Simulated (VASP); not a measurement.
A run of VASP 6.6.1:

Contents of INCAR:

```
SYSTEM = Ti
  ALGO = Normal
  EDIFF = 1E-7
  EDIFFG = -0.005
  ENCUT = 500
  GGA = PS
  GGA_COMPAT = .FALSE.
  IBRION = 2
  ISIF = 3
  ISMEAR = -1
  LASPH = .TRUE.
  LCHARG = .FALSE.
  LREAL = .FALSE.
  LWAVE = .FALSE.
  NELM = 120
  NELMIN = 4
  NSW = 60
  PREC = Accurate
  SIGMA = 0.05
```

The input KPOINTS:

```
k-points
0
G
  18 18 18
  0 0 0
```

POSCAR

```
Ti
1.0
    0.0000000000      2.0300867896      2.0300867896
    2.0300867896      0.0000000000      2.0300867896
    2.0300867896      2.0300867896      0.0000000000
Ti
1
Direct
    0.0000000000      0.0000000000      0.0000000000
```

Potentials or basis: VASP PAW PBE potentials, release 64 (Ti_sv).

Launch:

```console
$ cat potpaw_PBE.64/Ti_sv/POTCAR > POTCAR
$ mpirun -np 1 vasp_std > vasp.out
```

Hardware: 1 thread of Intel Xeon 8481C, with other jobs on the host.

Task: How long does it take, and how much memory?

Result: Run time: 56 s on 1 thread of Intel Xeon 8481C, with other jobs on the host, peak memory 0.17 GiB. Counts: scf iterations 32, k points 195, ion steps 3.
